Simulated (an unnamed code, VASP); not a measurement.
One calculation of P, two programs

```
P
1.0
     3.48044    0.00000    0.00000
    -1.74022    3.01415    0.00000
     0.00000    0.00000   11.22511
P
4
Direct
  0.00000 0.00000 0.00000
  0.00000 0.00000 0.50000
  0.33333 0.66667 0.75000
  0.66667 0.33333 0.25000
```

Alike in both runs: task single point; functional PBEsol; k mesh 6 × 6 × 2; occupations gaussian, width 0.1 eV; no spin polarisation.

|  | VASP | unnamed code |
| --- | --- | --- |
| version | VASP 6.6.1 | unnamed code |
| potentials or method | VASP PAW PBE potentials, release 64 (P) | scalar-relativistic, plane waves, PAW |
| plane-wave cutoff (eV) | 500 | 420 |
| valence electrons in the cell | 20 | 20 |

|  | VASP | unnamed code | unnamed code less VASP |
| --- | --- | --- | --- |
| gap on the k mesh at the Fermi level (eV) | none | none | - |
| pressure (GPa) | -18.0 | -18.0 | 0.00 |
| traceless stress, the component that is largest in VASP (GPa) | 0.76 | 0.76 | -0.002 |

VASP's potentials were made for PBE, not for PBEsol. A gap of «none» marks a metal or a gap that the smearing closes.
